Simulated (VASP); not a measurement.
**WSeS: single point with PBEsol+D4**

System: WSeS, a slab with vacuum.

```
CELL_PARAMETERS angstrom
3.23763 0.00000 0.00000
-1.61881 2.80387 0.00000
0.00000 0.00000 24.52000
ATOMIC_POSITIONS crystal
S 0.33333 0.66667 0.55549
W 0.00000 0.00000 0.61721
Se 0.33333 0.66667 0.68628
```

* Program: VASP 6.6.1
* Task: single point
* Functional: PBEsol
* Dispersion: D4
* Potentials or basis: VASP PAW PBE potentials, release 64 (S, W_sv, Se)
* Cutoff: 400 eV
* k mesh: 12 × 12 × 1
* Occupations: gaussian, width 0.04 eV
* Spin: no spin polarisation
* Dipole correction: yes
* Further INCAR settings: ALGO = Normal; EDIFF = 1e-06; NBANDS = 20; NELMDL = -8

| Quantity | Value |
| --- | --- |
| Largest force | 0.135 eV/Å |
| Band gap on the k mesh | 1.68 eV (least direct gap 1.69 eV) |
| Dispersion energy per atom | -0.180 eV |

Forces on the atoms (eV/Å):
```
S    0.000  0.000 -0.135
W    0.000  0.000  0.088
Se   0.000  0.000  0.047
```

Levels at points of the mesh, in eV from the valence-band top:
```tsv
k point	band 11	band 12	band 13	band 14	band 15	band 16
(0.00, 0.00, 0.00)	-1.32	-1.32	0.00	2.99	2.99	3.27
(0.50, 0.00, 0.00)	-2.07	-1.03	-0.90	2.66	3.02	3.88
```

Wall time 2 min on 1 thread of Intel(R) Xeon(R) Processor (Emerald Rapids) (shared host), peak memory 0.3 GiB.

Caveat: the PAW data sets were made with another functional, which shifts forces and pressure a little; spin-orbit coupling is left out, which moves the levels of the heavy elements.
